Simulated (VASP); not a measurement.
A run of VASP 6.6.1:

The input INCAR:

```
ALGO = Normal ; EDIFF = 1E-6
ENCUT = 840 ; GGA = PE
GGA_COMPAT = False ; ISIF = 2
ISMEAR = 0 ; LASPH = True
LCHARG = True ; LELF = True
LREAL = False ; LVHAR = True
LWAVE = False ; NBANDS = 38
NELM = 120 ; PREC = Accurate
SIGMA = 0.02
```

File KPOINTS:

```
k-points
0
Gamma
  12 12 4
```

File POSCAR:

```
Mg2CdO3
1.0
    3.1183910023      0.0000000000      0.0000000000
   -1.5591955011      2.7006058269      0.0000000000
    0.0000000000      0.0000000000      7.7864618079
Mg Cd O
2 1 3
Direct
    0.3333333333      0.6666666667      0.3437190254
    0.6666666667      0.3333333333      0.6562809746
    0.0000000000      0.0000000000      0.0000000000
    0.6666666667      0.3333333333      0.1949729464
    0.3333333333      0.6666666667      0.8050270536
    0.0000000000      0.0000000000      0.5000000000
```

Potentials or basis: VASP PAW PBE potentials, release 64 (Mg_sv, Cd_sv_GW, O).

Command:

```bash
$ cat potpaw_PBE.64/Mg_sv/POTCAR potpaw_PBE.64/Cd_sv_GW/POTCAR potpaw_PBE.64/O/POTCAR > POTCAR
$ mpirun -np 1 vasp_std > vasp.out
```

Hardware: 1 thread of Intel(R) Xeon(R) Platinum 8259CL CPU @ 2.50GHz (Skylake/Cascade Lake), with other jobs on the host.

Q: Estimate the wall time of this run.

A: Run time: 7.9 min on 1 thread of Intel(R) Xeon(R) Platinum 8259CL CPU @ 2.50GHz (Skylake/Cascade Lake), with other jobs on the host, peak memory 0.51 GiB. Counts: scf iterations 14, k points 69.
